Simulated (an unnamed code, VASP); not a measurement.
One calculation of InAs, two programs

```
In As
1.0
     4.37484    0.00000    0.00000
     0.00000    6.18695    0.00000
     0.00000    0.00000   22.56230
In As
4 4
Cartesian
  0.0000 5.1276 8.5217
  2.1874 2.4751 10.0301
  0.0000 5.5685 12.5322
  2.1874 2.0341 14.0406
  2.1874 3.8485 7.7243
  0.0000 0.9229 10.2729
  2.1874 4.0163 12.2894
  0.0000 0.7550 14.8380
```

Alike in both runs: task single point; functional PBE; k mesh 6 × 4 × 1; occupations fermi-dirac, width 0.02 eV; no spin polarisation.

|  | VASP | unnamed code |
| --- | --- | --- |
| version | VASP 6.6.1 | unnamed code |
| potentials or method | VASP PAW PBE potentials, release 64 (In_d, As), cutoff 520 eV | all-electron LAPW, non-relativistic |

The unnamed code gave:

```
gap on the k mesh at the Fermi level (eV) : 1.15
rms of the force components (eV/Å)        : 0.030
```

Problem. Estimate VASP's values.

Solution. gap on the k mesh at the Fermi level (eV): 0.78; rms of the force components (eV/Å): 0.006.

One of these differences is far larger than is usual between the two programs; its cause wasn't traced. The unnamed code ran all-electron here, and VASP with PAW potentials.

Run times:

- unnamed code: 127 s of wall time on 3 threads of an Intel Xeon Platinum 8488C (Sapphire Rapids), started by `dft run input.yaml --threads 3 --pin off --max-ram 8192MiB --backend cpu --events-out ev --progress --plain --runs-dir out`.

Each time is that of a single run on a host shared with other jobs, which can slow it. A run may also have computed things that aren't shown. The unnamed code was a development build. These times show the scale of the cost.
